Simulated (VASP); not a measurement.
# As2Se (I4/mmm) in VASP: a series of runs

As2Se is run at these levels: PBE; tasks: single point, relaxation of cell and atoms.

All numbers are computed with VASP 6.6.1; they aren't measurements. Logs are shortened: lines on timing, memory, paths and dates and some standing lists are left out, and cuts for length are marked.

**1. The cell of the first run**

Symmetry: I4/mmm, No. 139, tetragonal system. The conventional cell has a = 3.776 Å, b = 3.776 Å, c = 9.420 Å, α = 90.00°, β = 90.00°, γ = 90.00°. As (site symmetry 4mm) has 5 Se at 2.62 to 3.39 Å and 4 As at 2.72 Å within 3.5 Å. Se (site symmetry 4/mmm) has 10 As at 2.62 to 3.39 Å within 3.5 Å.

**2. Single point, PBE**

INCAR

```
PREC = Accurate
ENCUT = 500
EDIFF = 1E-6
ISMEAR = 0
SIGMA = 0.1
LREAL = False
LASPH = True
NELM = 120
ALGO = Normal
ISIF = 2
LWAVE = False
LCHARG = False
GGA = PE
NBANDS = 15
GGA_COMPAT = False
```

KPOINTS

```
regular mesh
0
Gamma
  18 18 18
```

POSCAR

```
As2Se
1.0
   -1.8878594613      1.8878594613      4.7098734777
    1.8878594613     -1.8878594613      4.7098734777
    1.8878594613      1.8878594613     -4.7098734777
As Se
2 1
Direct
    0.7216889550      0.7216889550      0.0000000000
    0.2783110450      0.2783110450      0.0000000000
    0.0000000000      0.0000000000      0.0000000000
```

Potentials or basis: VASP PAW PBE potentials, release 64 (As, Se).

Launch:

```
$ cat potpaw_PBE.64/As/POTCAR potpaw_PBE.64/Se/POTCAR > POTCAR
$ mpirun -np 1 vasp_std > vasp.out
```

OUTCAR:

```text
PREC = Accurate
   ENCUT = 500
   EDIFF = 1E-6
   ISMEAR = 0
   LREAL = False
   LASPH = True
   NELM = 120
   ISIF = 2
   GGA = PE

 ion  position               nearest neighbor table
   1  0.722  0.722  0.000-   3 2.62   2 2.72   2 2.72   2 2.72   2 2.72
   2  0.278  0.278  0.000-   3 2.62   1 2.72   1 2.72   1 2.72   1 2.72
   3  0.000  0.000  0.000-   1 2.62   2 2.62

  LATTYP: Found a body centered tetragonal cell.
 ALAT       =     3.7757189226
 C/A-ratio  =     2.4948220851

  Lattice vectors:

 A1 = (  -1.8878594613,   1.8878594613,   4.7098734777)
 A2 = (   1.8878594613,  -1.8878594613,   4.7098734777)
 A3 = (   1.8878594613,   1.8878594613,  -4.7098734777)

Analysis of symmetry for initial positions (statically):
=====================================================================
 Subroutine PRICEL returns:
 Original cell was already a primitive cell.

 Routine SETGRP: Setting up the symmetry group for a
 body centered tetragonal supercell.

 Subroutine GETGRP returns: Found 16 space group operations
 (whereof 16 operations were pure point group operations)
 out of a pool of 16 trial point group operations.

The static configuration has the point symmetry D_4h.

Analysis of symmetry for dynamics (positions and initial velocities):
=====================================================================
 Subroutine PRICEL returns:
 Original cell was already a primitive cell.

 Routine SETGRP: Setting up the symmetry group for a
 body centered tetragonal supercell.

 Subroutine GETGRP returns: Found 16 space group operations
 (whereof 16 operations were pure point group operations)
 out of a pool of 16 trial point group operations.

The dynamic configuration has the point symmetry D_4h.

 Subroutine INISYM returns: Found 16 space group operations
 (whereof 16 operations are pure point group operations),
 and found     1 'primitive' translations

----------------------------------------------------------------------------------------

                                     Primitive cell

  volume of cell :      67.1442

  direct lattice vectors                    reciprocal lattice vectors
    -1.887859461  1.887859461  4.709873478     0.000000000  0.264850223  0.106159964
     1.887859461 -1.887859461  4.709873478     0.264850223  0.000000000  0.106159964
     1.887859461  1.887859461 -4.709873478     0.264850223  0.264850223  0.000000000

  length of vectors
     5.413957413  5.413957413  5.413957413     0.285334153  0.285334153  0.374554778
[... 95 lines left out ...]
   NUPDOWN=      -1.0000    fix difference up-down
   EMIN   =  10.00;   EMAX   =-10.00  energy-range for DOS
   EFERMI =   0.00;   METHOD = LEGACY
   ISMEAR =     0;   SIGMA  =   0.10  broadening in eV -4-tet -1-fermi 0-gaus
   EFERMI_NEDOS =   21; number of points for ismear=-14 and -15
   IALGO  =     38    algorithm
   IMIX   =      4    mixing-type and parameters
     AMIX     =   0.40;   BMIX     =  1.00
     AMIX_MAG =   1.60;   BMIX_MAG =  1.00
  volume/ion in A,a.u.               =      22.38       151.04
  Fermi-wavevector in a.u.,A,eV,Ry     =   1.014952  1.917980 14.015724  1.030127
  Thomas-Fermi vector in A             =   2.148209
   LORBIT       =      0    0 simple, 1 ext, 2 COOP (PROOUT), +10 PAW based schemes
   GGA     = PE    functional components
   LHFCALC =     F    Hartree Fock is set to
   AEXX    =    0.0000 exact exchange contribution
   IVDW    =     0    specifies the selected vdW correction
   LEPSILON=     F    determine dielectric tensor
   LRPA    =     F    only Hartree local field effects (RPA)
 non-spin polarized calculation
 Gauss-broadening in eV      SIGMA  =   0.10
  energy-cutoff  :      500.00
  volume of cell :       67.14
 maximum number of plane-waves:      1725
   NGX = 19   NGY = 19   NGZ = 19

 number of electron      16.0000000 magnetization

 Free energy of the ion-electron system (eV)
  ---------------------------------------------------
  ext. energy  EPLUGINS =         0.00000000
  ---------------------------------------------------
  free energy    TOTEN  =       -11.74483610 eV

  energy without entropy =      -11.73334644  energy(sigma->0) =      -11.73909127

 E-fermi :   4.4258     XC(G=0):  -9.9060

 val. band max:        4.4180932018   @ k =  -0.1667  -0.3333   0.1667
 cond. band min:       4.4262816700   @ k =   0.1667   0.1111   0.0556
 fundamental gap:      0.0081884683
 Fermi energy:         4.4258258502

 k-point     1 :       0.0000    0.0000    0.0000
  band No.  band energies     occupation
      1     -10.4151      2.00000
      2      -6.4292      2.00000
      3      -2.7195      2.00000
      4      -1.4179      2.00000
      5       1.4430      2.00000
      6       1.4430      2.00000
      7       3.5986      2.00000
      8       3.5986      2.00000
      9       4.2472      1.98846
     10       8.5010      0.00000
     11       9.2761      0.00000
     12       9.2761      0.00000
     13       9.6714      0.00000
     14      11.1213      0.00000
[... 401 lines left out ...]
      2      -6.4588      2.00000
      3      -4.2019      2.00000
      4      -0.8926      2.00000
      5       1.3595      2.00000
      6       1.9771      2.00000
      7       2.9590      2.00000
      8       3.7188      2.00000
      9       5.4451      0.00000
     10       6.7228      0.00000
     11       8.1527      0.00000
     12       8.9046      0.00000
     13      10.4932      0.00000
     14      12.2231      0.00000
     15      14.0026      0.00000

 [... further k-points ...]

------------------------ aborting loop because EDIFF is reached ----------------------------------------

  FORCE on cell =-STRESS in cart. coord.  units (eV):
  Direction    XX          YY          ZZ          XY          YZ          ZX
  --------------------------------------------------------------------------------------
  -------------------------------------------------------------------------------------
  Total        0.0368659      0.0368659      0.0659597      0.0000000     -0.0000000      0.0000000
  in kB        0.8796834      0.8796834      1.5739118      0.0000000     -0.0000000      0.0000000
  external PRESSURE =       1.1110928 kB  Pullay stress =       0.0000000 kB

 VOLUME and BASIS-vectors are now :
 -----------------------------------------------------------------------------
  energy-cutoff  :      500.00
  volume of cell :       67.14
      direct lattice vectors                 reciprocal lattice vectors
    -1.887859461  1.887859461  4.709873478     0.000000000  0.264850223  0.106159964
     1.887859461 -1.887859461  4.709873478     0.264850223  0.000000000  0.106159964
     1.887859461  1.887859461 -4.709873478     0.264850223  0.264850223  0.000000000

 POSITION                                       TOTAL-FORCE (eV/Angst)
 -----------------------------------------------------------------------------------
      0.00000      0.00000      6.79813        -0.000000     -0.000000     -0.020767
      0.00000      0.00000      2.62162         0.000000      0.000000      0.020767
      0.00000      0.00000      0.00000         0.000000      0.000000      0.000000
 -----------------------------------------------------------------------------------
    total drift:                                0.000000      0.000000     -0.000000

  FREE ENERGIE OF THE ION-ELECTRON SYSTEM (eV)
  ---------------------------------------------------
  free  energy   TOTEN  =       -11.7448360994 eV

  energy  without entropy=      -11.7333464445  energy(sigma->0) =      -11.73909127
```

stdout:

```text
POSCAR found type information on POSCAR AsSe
 POSCAR found :  2 types and       3 ions
 scaLAPACK will be used
 LDA part: xc-table for (Slater+PW92), standard interpolation
 POSCAR, INCAR and KPOINTS ok, starting setup
 FFT: planning ... GRIDC
 FFT: planning ... GRID_SOFT
 FFT: planning ... GRID
 WAVECAR not read
 entering main loop
```

Wall time 13 min (1 thread of Intel Xeon 8259CL, shared host); peak memory 0.6 GiB.

What came out:

| Property | Result |
| --- | --- |
| Free energy | -11.7448 eV |
| Pressure | 0.1 GPa |
| Largest force | 0.021 eV/Å |
| Band gap on the k mesh | zero (bands 8 and 9 overlap by 1.42 eV) |

Forces on the atoms (eV/Å):
```
As   0.000  0.000 -0.021
As   0.000  0.000  0.021
Se   0.000  0.000  0.000
```

**3. Relaxation of cell and atoms, PBE**

This run uses another cell than the first one, of 23.75 Å³/atom.

INCAR

```
ALGO     = Normal         # electronic algorithm
EDIFF    = 1E-7           # SCF threshold, eV
EDIFFG   = -0.01          # ionic threshold
ENCUT    = 500            # plane-wave cutoff, eV
GGA      = PE             # functional
GGA_COMPAT= False        
IBRION   = 2              # ionic algorithm
ISIF     = 3              # what is computed and relaxed
ISMEAR   = 0              # smearing method
LASPH    = True           # aspherical terms in the spheres
LCHARG   = False          # write CHGCAR
LREAL    = False          # projectors in reciprocal space
LWAVE    = False          # write WAVECAR
NELM     = 120            # most SCF steps
NELMIN   = 4            
NSW      = 100            # ionic steps
PREC     = Accurate       # precision mode
SIGMA    = 0.1            # smearing width, eV
```

KPOINTS

```
k-points
0
Gamma
  12 12 12
```

POSCAR

```
As2Se
1.0
   -2.6574734613      2.6574734613      2.5221815343
    2.6574734613     -2.6574734613      2.5221815343
    2.6574734613      2.6574734613     -2.5221815343
As Se
2 1
Direct
    0.7500000000      0.2500000000      0.5000000000
    0.2500000000      0.7500000000      0.5000000000
    0.0000000000      0.0000000000      0.0000000000
```

Potentials or basis: VASP PAW PBE potentials, release 64 (As, Se).

Launch:

```
$ cat potpaw_PBE.64/As/POTCAR potpaw_PBE.64/Se/POTCAR > POTCAR
$ mpirun -np 1 vasp_std > vasp.out
```

It took 9.7 min on 1 thread of Intel Xeon 8259CL, shared host; peak memory 0.32 GiB.

It converged, with:

```
Free energy                           : -11.2374 eV
Relaxed volume                        : 23.80 Å³/atom
Relaxed cell                          : a = 4.527 Å, b = 4.527 Å, c = 4.527 Å, α = 108.93°, β = 108.93°, γ = 110.56°
Space group after relaxing (to 0.1 Å) : I4/mmm (No. 139)
Energy gained by relaxing             : 5.1 meV/atom
Ionic steps                           : 5
Pressure after relaxing               : 0.0 GPa
Band gap on the k mesh                : zero (bands 8 and 9 overlap by 3.05 eV)
```

The path:
| step | energy change (eV) | largest force (eV/Å) | pressure (GPa) | volume (Å³) |
| --- | --- | --- | --- | --- |
| 1 | 0.0000 | 0.0000 | 0.82 | 71.25 |
| 2 | -0.0123 | 0.0000 | -0.66 | 72.50 |
| 3 | -0.0124 | 0.0000 | -0.56 | 72.40 |
| 4 | -0.0150 | 0.0000 | -0.17 | 71.72 |
| 5 | -0.0153 | 0.0000 | 0.02 | 71.41 |

Final structure:
```
CELL_PARAMETERS angstrom
-2.63118 2.63118 2.57872
2.63118 -2.63118 2.57872
2.63118 2.63118 -2.57872
ATOMIC_POSITIONS crystal
As 0.75000 0.25000 0.50000
As 0.25000 0.75000 0.50000
Se 0.00000 0.00000 0.00000
```

Levels at points of the mesh, in eV from the Fermi level:
| k point | band 4 | band 5 | band 6 | band 7 | band 8 | band 9 | band 10 | band 11 | band 12 |
| --- | --- | --- | --- | --- | --- | --- | --- | --- | --- |
| (0.00, 0.00, 0.00) | -4.67 | -3.99 | -3.99 | -2.28 | -0.69 | -0.69 | 1.05 | 1.05 | 3.88 |
| (0.50, 0.00, 0.00) | -4.80 | -3.77 | -1.92 | -1.72 | -0.55 | 0.76 | 1.15 | 1.82 | 3.73 |
| (0.50, 0.50, 0.00) | -5.91 | -3.97 | -2.58 | -1.23 | -0.95 | -0.61 | 2.42 | 3.29 | 4.39 |
| (0.50, 0.50, 0.50) | -6.05 | -6.05 | -4.88 | -0.77 | 1.78 | 1.78 | 2.59 | 2.59 | 5.26 |
